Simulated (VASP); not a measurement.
# HfSi2B2 (P-6m2) in VASP: further runs, part 2 of 2

VASP 6.6.1. Earlier steps stand in the parts before.

**4. Relaxation of cell and atoms, PBE**

This run uses another cell than the first one, of 15.49 Å³/atom.

File INCAR:

```
SYSTEM = HfSi2B2
PREC = Accurate ; ENCUT = 600
EDIFF = 1E-7 ; ISMEAR = 0
SIGMA = 0.1 ; LREAL = .FALSE.
LASPH = .TRUE. ; NELM = 80
ALGO = Normal ; ISIF = 3
LWAVE = .FALSE. ; LCHARG = .FALSE.
GGA = PE ; IBRION = 2
NSW = 90 ; EDIFFG = -0.04
```

File KPOINTS:

```
Automatic mesh
0
G
  6 6 4
  0 0 0
```

File POSCAR:

```
HfSi2B2
1.0
    4.7744251500      0.0000000000      0.0000000000
   -2.3872125700      4.1347734700      0.0000000000
    0.0000000000      0.0000000000      3.9221691500
Hf Si B
1 2 2
Direct
    0.0000000000      0.0000000000      0.0000000000
    0.6666666700      0.3333333300      0.0000000000
    0.6666666700      0.3333333300      0.5000000000
    0.3333333300      0.6666666700      0.2687913800
    0.3333333300      0.6666666700      0.7312086200
```

Run with:

```sh
$ cat potpaw_PBE.64/Hf_pv/POTCAR potpaw_PBE.64/Si/POTCAR potpaw_PBE.64/B/POTCAR > POTCAR
$ mpirun -np 1 vasp_std > vasp.out
```

It took 9.6 min on 1 thread of Intel Xeon 8259CL, shared host; peak memory 0.26 GiB.

Results (log left out):

```yaml
Free_energy: -28.6153 eV
Relaxed_volume: 15.03 Å³/atom
Relaxed_cell: a = 4.321 Å, b = 4.321 Å, c = 4.648 Å, α = 90.00°, β = 90.00°, γ = 120.00°
Space_group_after_relaxing_to_0.1_Å: P-6m2 (No. 187)
Energy_gained_by_relaxing: 264.7 meV/atom
Ionic_steps: 16
Pressure_after_relaxing: -0.1 GPa
Band_gap_on_the_k_mesh: zero (bands 12 and 13 overlap by 1.29 eV)
```

Forces in eV/Å, atoms in the order of the input:
```
Hf   0.000  0.000  0.000
Si   0.000  0.000  0.000
Si   0.000  0.000  0.000
B    0.000  0.000  0.003
B    0.000  0.000 -0.003
```

The path:
```
step  energy change (eV)  largest force (eV/Å)  pressure (GPa)  volume (Å³)
   1              0.0000                0.4080           -0.87        77.43
   2             -0.7678                0.4728           -4.95        75.86
   3             -0.7833                0.5237           -4.64        75.62
   4             -0.7857                0.5476           -4.52        75.53
   5             -0.8687                0.8323            1.48        70.75
   6             -0.8686                0.8348            1.55        70.70
   7             -0.9680                1.0887            3.28        69.89
   8             -1.0978                0.0197            8.79        68.20
   9             -1.0985                0.4132            7.55        68.52
  10             -1.1365                0.1661            7.40        68.93
  11             -1.1811                0.8976            7.39        70.06
  12             -1.2415                0.7301            5.47        71.35
  13             -1.3220                0.1855            0.08        75.30
  14             -1.3221                0.1644           -0.11        75.45
  15             -1.3229                0.1028           -0.09        75.35
  16             -1.3236                0.0025           -0.06        75.16
```

Final structure:
```
CELL_PARAMETERS angstrom
4.32119 0.00000 0.00000
-2.16060 3.74226 0.00000
0.00000 0.00000 4.64794
ATOMIC_POSITIONS crystal
Hf 0.00000 0.00000 0.00000
Si 0.66667 0.33333 0.00000
Si 0.66667 0.33333 0.50000
B 0.33333 0.66667 0.32098
B 0.33333 0.66667 0.67902
```

Levels at points of the mesh, in eV from the Fermi level:
```csv
k point,band 8,band 9,band 10,band 11,band 12,band 13,band 14,band 15,band 16
"(0.00, 0.00, 0.00)",-4.43,-4.09,-0.37,-0.33,-0.33,0.43,0.74,0.74,1.39
"(0.50, 0.00, 0.00)",-4.40,-3.88,-2.79,-2.63,-0.68,-0.16,0.21,2.89,3.17
"(0.00, 0.00, 0.50)",-3.26,-2.62,-2.62,-2.36,-0.80,-0.80,0.17,0.72,2.86
"(0.50, 0.00, 0.50)",-4.14,-1.99,-1.94,-1.61,0.00,0.75,1.13,2.80,2.87
```

Caveat: the k points lie up to 0.34 Å⁻¹ apart in the final cell, too coarse for converged energies and pressures of a metal; a cell axis changed by over 15 % at a fixed basis, so the end point is rough; spin-orbit coupling is left out, which moves the levels of the heavy elements.

**5. Relaxation of cell and atoms, PBE**

File INCAR:

```
  PREC = Accurate
  ENCUT = 600
  EDIFF = 1E-7
  ISMEAR = 0
  SIGMA = 0.1
  LREAL = False
  LASPH = True
  NELM = 100
  ALGO = Normal
  ISIF = 3
  LWAVE = False
  LCHARG = False
  GGA = PE
  IBRION = 2
  NSW = 100
  EDIFFG = -0.01
```

File KPOINTS:

```
Automatic mesh
0
Gamma
  12 12 8
```

File POSCAR:

```
HfSi2B2
1.0
    4.3222103168      0.0000000000      0.0000000000
   -2.1611051584      3.7431439348      0.0000000000
    0.0000000000      0.0000000000      4.6511206152
Hf Si B
1 2 2
Direct
    0.0000000000      0.0000000000      0.0000000000
    0.6666666667      0.3333333333      0.0000000000
    0.6666666667      0.3333333333      0.5000000000
    0.3333333333      0.6666666667      0.3212344924
    0.3333333333      0.6666666667      0.6787655076
```

Potentials or basis: VASP PAW PBE potentials, release 64 (Hf_pv, Si, B).

Run with:

```sh
$ cat potpaw_PBE.64/Hf_pv/POTCAR potpaw_PBE.64/Si/POTCAR potpaw_PBE.64/B/POTCAR > POTCAR
$ mpirun -np 1 vasp_std > vasp.out
```

OUTCAR:

```text
PREC = Accurate
   ENCUT = 600
   EDIFF = 1E-7
   ISMEAR = 0
   LREAL = False
   LASPH = True
   NELM = 100
   ISIF = 3
   GGA = PE
   IBRION = 2
   NSW = 100
   EDIFFG = -0.01

 ion  position               nearest neighbor table
   1  0.000  0.000  0.000-   2 2.50   2 2.50   2 2.50   5 2.91   4 2.91   4 2.91   5 2.91   4 2.91
                             5 2.91   3 3.41   3 3.41   3 3.41   3 3.41   3 3.41   3 3.41
   2  0.667  0.333  0.000-   3 2.33   3 2.33   1 2.50   1 2.50   1 2.50
   3  0.667  0.333  0.500-   2 2.33   2 2.33   4 2.63   5 2.63   4 2.63   5 2.63   5 2.63   4 2.63
                             1 3.41   1 3.41   1 3.41   1 3.41   1 3.41   1 3.41
   4  0.333  0.667  0.321-   5 1.66   3 2.63   3 2.63   3 2.63   1 2.91   1 2.91   1 2.91
   5  0.333  0.667  0.679-   4 1.66   3 2.63   3 2.63   3 2.63   1 2.91   1 2.91   1 2.91

  LATTYP: Found a hexagonal cell.
 ALAT       =     4.3222103168
 C/A-ratio  =     1.0760977080

  Lattice vectors:
[... 432 lines left out ...]

 val. band max:        6.2430816348   @ k =   0.2500   0.2500   0.0000
 cond. band min:       6.2560685329   @ k =   0.1667   0.0833   0.3750
 fundamental gap:      0.0129868981
 Fermi energy:         6.2465098175

 k-point     1 :       0.0000    0.0000    0.0000
  band No.  band energies     occupation
      1     -24.9039      2.00000
      2     -24.6676      2.00000
      3     -24.6676      2.00000
      4      -6.2197      2.00000
      5      -0.9594      2.00000
      6       0.2611      2.00000
[... 433 lines left out ...]
      3     -24.6741      2.00000
      4      -5.1129      2.00000
      5      -2.2036      2.00000
      6      -0.3470      2.00000
[... 8 lines left out ...]
     15       7.6839      0.00000
     16       8.2823      0.00000

 [... further k-points ...]

------------------------ aborting loop because EDIFF is reached ----------------------------------------

  FORCE on cell =-STRESS in cart. coord.  units (eV):
  Direction    XX          YY          ZZ          XY          YZ          ZX
  --------------------------------------------------------------------------------------
  -------------------------------------------------------------------------------------
  Total       -0.0108295     -0.0108295      0.0015566      0.0000000      0.0000000      0.0000000
  in kB       -0.2311340     -0.2311340      0.0332224      0.0000000      0.0000000      0.0000000
  external PRESSURE =      -0.1430152 kB  Pullay stress =       0.0000000 kB
[... 20 lines left out ...]
  FREE ENERGIE OF THE ION-ELECTRON SYSTEM (eV)
  ---------------------------------------------------
  free  energy   TOTEN  =       -28.5740872344 eV

  energy  without entropy=      -28.5575437306  energy(sigma->0) =      -28.56581548

 reached required accuracy - stopping structural energy minimisation
```

OSZICAR:

```text
N       E                     dE             d eps       ncg     rms          rms(c)
DAV:   1     0.667676666037E+02    0.66768E+02   -0.12476E+04  3040   0.148E+03
DAV:   2    -0.271012381258E+02   -0.93869E+02   -0.92939E+02  3992   0.259E+02
DAV:   3    -0.309124675884E+02   -0.38112E+01   -0.37315E+01  4280   0.393E+01
[... 59 lines left out ...]
DAV:   3    -0.285740932525E+02    0.17405E-04   -0.59721E-05  3920   0.447E-02    0.192E-02
DAV:   4    -0.285740883799E+02    0.48725E-05   -0.94235E-06  4112   0.185E-02    0.127E-02
DAV:   5    -0.285740874953E+02    0.88464E-06   -0.18802E-06  3976   0.762E-03    0.645E-03
DAV:   6    -0.285740872522E+02    0.24309E-06   -0.22790E-07  2480   0.237E-03    0.159E-03
DAV:   7    -0.285740872344E+02    0.17831E-07   -0.44765E-08  1744   0.113E-03
   7 F= -.28574087E+02 E0= -.28565815E+02  d E =-.380728E-03
```

Wall time 14 min (1 thread of Intel Xeon 8259CL, shared host); peak memory 0.35 GiB.

What came out:

```yaml
Free_energy: -28.5741 eV
Relaxed_volume: 15.01 Å³/atom
Relaxed_cell: a = 4.298 Å, b = 4.298 Å, c = 4.693 Å, α = 90.00°, β = 90.00°, γ = 120.00°
Space_group_after_relaxing_to_0.1_Å: P-6m2 (No. 187)
Energy_gained_by_relaxing: 0.7 meV/atom
Ionic_steps: 7
Pressure_after_relaxing: 0.0 GPa
Band_gap_on_the_k_mesh: zero (bands 12 and 13 overlap by 1.29 eV)
```

The path:
```
step  energy change (eV)  largest force (eV/Å)  pressure (GPa)  volume (Å³)
   1              0.0000                0.0508           -0.25        75.25
   2             -0.0023                0.0938           -0.10        74.99
   3             -0.0023                0.1084           -0.09        74.97
   4             -0.0030                0.0143            0.24        74.80
   5             -0.0030                0.0065            0.27        74.79
   6             -0.0033                0.0009            0.06        74.99
   7             -0.0034                0.0014           -0.01        75.07
```

Final structure:
```
CELL_PARAMETERS angstrom
4.29774 0.00000 0.00000
-2.14887 3.72195 0.00000
0.00000 0.00000 4.69294
ATOMIC_POSITIONS crystal
Hf 0.00000 0.00000 0.00000
Si 0.66667 0.33333 0.00000
Si 0.66667 0.33333 0.50000
B 0.33333 0.66667 0.32246
B 0.33333 0.66667 0.67754
```

Caveat: spin-orbit coupling is left out, which moves the levels of the heavy elements.

**6. Single point, PBE**

This run uses another cell than the first one, of 15.49 Å³/atom.

File INCAR:

```
PREC = Accurate ; ENCUT = 500
EDIFF = 1E-6 ; ISMEAR = 0
SIGMA = 0.1 ; LREAL = F
LASPH = T ; NELM = 120
ALGO = Normal ; ISIF = 2
LWAVE = F ; LCHARG = F
GGA = PE ; NBANDS = 20
GGA_COMPAT = F
```

File KPOINTS:

```
regular mesh
0
Gamma
  6 6 4
```

File POSCAR:

```
HfSi2B2
1.0
    4.7744251500      0.0000000000      0.0000000000
   -2.3872125700      4.1347734700      0.0000000000
    0.0000000000      0.0000000000      3.9221691500
Hf Si B
1 2 2
Direct
    0.0000000000      0.0000000000      0.0000000000
    0.6666666700      0.3333333300      0.0000000000
    0.6666666700      0.3333333300      0.5000000000
    0.3333333300      0.6666666700      0.2687913800
    0.3333333300      0.6666666700      0.7312086200
```

Potentials or basis: VASP PAW PBE potentials, release 64 (Hf_pv, Si, B).

Run with:

```sh
$ cat potpaw_PBE.64/Hf_pv/POTCAR potpaw_PBE.64/Si/POTCAR potpaw_PBE.64/B/POTCAR > POTCAR
$ mpirun -np 1 vasp_std > vasp.out
```

OUTCAR:

```text
PREC = Accurate
   ENCUT = 500
   EDIFF = 1E-6
   ISMEAR = 0
   LREAL = F
   LASPH = T
   NELM = 120
   ISIF = 2
   GGA = PE

 ion  position               nearest neighbor table
   1  0.000  0.000  0.000-   2 2.76   2 2.76   2 2.76   5 2.95   4 2.95   4 2.95   5 2.95   4 2.95
                             5 2.95   3 3.38   3 3.38   3 3.38   3 3.38   3 3.38   3 3.38
   2  0.667  0.333  0.000-   3 1.96   3 1.96   1 2.76   1 2.76   1 2.76
   3  0.667  0.333  0.500-   2 1.96   2 1.96   1 3.38   1 3.38   1 3.38   1 3.38   1 3.38   1 3.38

   4  0.333  0.667  0.269-   5 1.81   5 2.11   1 2.95   1 2.95   1 2.95
   5  0.333  0.667  0.731-   4 1.81   4 2.11   1 2.95   1 2.95   1 2.95

  LATTYP: Found a hexagonal cell.
 ALAT       =     4.7744251500
 C/A-ratio  =     0.8214955784

  Lattice vectors:

 A1 = (   4.7744251500,   0.0000000000,   0.0000000000)
 A2 = (  -2.3872125700,   4.1347734700,   0.0000000000)
 A3 = (   0.0000000000,   0.0000000000,   3.9221691500)

Analysis of symmetry for initial positions (statically):
=====================================================================
[... 175 lines left out ...]
 E-fermi :   5.9516     XC(G=0): -10.6186

 val. band max:        5.9030473254   @ k =   0.3333   0.1667   0.0000
 cond. band min:       5.9578311739   @ k =   0.3333   0.1667   0.2500
 fundamental gap:      0.0547838485
 Fermi energy:         5.9515515931

 k-point     1 :       0.0000    0.0000    0.0000
  band No.  band energies     occupation
      1     -25.4551      2.00000
      2     -25.3410      2.00000
      3     -25.3410      2.00000
      4      -6.7854      2.00000
      5      -1.2860      2.00000
      6       0.8893      2.00000
[... 472 lines left out ...]
     19       9.8759      0.00000
     20      10.2521      0.00000

------------------------ aborting loop because EDIFF is reached ----------------------------------------

  FORCE on cell =-STRESS in cart. coord.  units (eV):
  Direction    XX          YY          ZZ          XY          YZ          ZX
  --------------------------------------------------------------------------------------
  -------------------------------------------------------------------------------------
  Total       -5.9282578     -5.9282578     10.5939129     -0.0000000      0.0000000      0.0000000
  in kB     -122.6700468   -122.6700469    219.2137795     -0.0000001      0.0000000      0.0000000
  external PRESSURE =      -8.7087714 kB  Pullay stress =       0.0000000 kB

 VOLUME and BASIS-vectors are now :
 -----------------------------------------------------------------------------
  energy-cutoff  :      500.00
  volume of cell :       77.43
      direct lattice vectors                 reciprocal lattice vectors
     4.774425150  0.000000000  0.000000000     0.209449299  0.120925609  0.000000000
    -2.387212570  4.134773470  0.000000000     0.000000000  0.241851218  0.000000000
     0.000000000  0.000000000  3.922169150     0.000000000  0.000000000  0.254960957

 POSITION                                       TOTAL-FORCE (eV/Angst)
 -----------------------------------------------------------------------------------
      0.00000      0.00000      0.00000        -0.000000      0.000000      0.000000
      2.38721      1.37826      0.00000        -0.000000     -0.000000      0.000000
      2.38721      1.37826      1.96108        -0.000000      0.000000      0.000000
     -0.00000      2.75652      1.05425         0.000000      0.000000     -0.406812
     -0.00000      2.75652      2.86792         0.000000      0.000000      0.406812
 -----------------------------------------------------------------------------------
    total drift:                                0.000000     -0.000000     -0.000000

  FREE ENERGIE OF THE ION-ELECTRON SYSTEM (eV)
  ---------------------------------------------------
  free  energy   TOTEN  =       -27.2902462743 eV

  energy  without entropy=      -27.2632699643  energy(sigma->0) =      -27.27675812
```

Wall time 30 s (1 thread of Intel Xeon 8481C, shared host); peak memory 0.2 GiB.

Results:

```
Free energy            : -27.2902 eV
Pressure               : -0.9 GPa
Largest force          : 0.407 eV/Å
Band gap on the k mesh : zero (bands 12 and 13 overlap by 1.60 eV)
```

Forces on the atoms (eV/Å):
```
Hf   0.000  0.000  0.000
Si   0.000  0.000  0.000
Si   0.000  0.000  0.000
B    0.000  0.000 -0.407
B    0.000  0.000  0.407
```

Stress tensor (GPa, compression positive):
```
-12.27   0.00   0.00
  0.00 -12.27   0.00
  0.00   0.00  21.92
```

Caveat: the k points lie up to 0.40 Å⁻¹ apart, too coarse for converged energies and pressures of a metal; spin-orbit coupling is left out, which moves the levels of the heavy elements.

**7. Overview**

| task | cell | k mesh | cutoff (eV) | gap on the mesh (eV) | pressure (GPa) | relaxed volume (Å³/atom) | largest force (eV/Å) |
| --- | --- | --- | --- | --- | --- | --- | --- |
| single point | a = 4.322, b = 4.322, c = 4.651 Å, angles 90.0, 90.0, 120.0°, 5 atoms, atomic positions A | 6 × 6 × 4 | 520 | none | -0.1 | - | 0.01 |
| single point | a = 4.298, b = 4.298, c = 4.701 Å, angles 90.0, 90.0, 120.0°, 5 atoms, atomic positions B | 12 × 12 × 8 | 520 | none | -0.1 | - | 0.01 |
| relaxation of cell and atoms | relaxed from a = 4.774, b = 4.774, c = 3.922 Å, angles 90.0, 90.0, 120.0°, 5 atoms, atomic positions C | 6 × 6 × 4 | 600 | none | -0.1 | 15.03 | - |
| relaxation of cell and atoms | relaxed from a = 4.322, b = 4.322, c = 4.651 Å, angles 90.0, 90.0, 120.0°, 5 atoms, atomic positions A | 12 × 12 × 8 | 600 | none | 0.0 | 15.01 | - |
| single point | a = 4.774, b = 4.774, c = 3.922 Å, angles 90.0, 90.0, 120.0°, 5 atoms, atomic positions C | 6 × 6 × 4 | 500 | none | -0.9 | - | 0.41 |

Alike in all rows: level PBE; potentials or basis VASP PAW PBE potentials, release 64 (Hf_pv, Si, B); no spin polarisation; smearing gaussian 0.1 eV.

Caveats: some runs use coarse meshes; spin-orbit coupling is left out, which moves the levels of the heavy elements; a cell axis changed by over 15 % at a fixed basis, so the end point is rough (at least some runs).

Absolute energies hang on the potentials; compare differences alone.

The gap in the log of VASP goes by the Fermi energy; the results here count the filled bands.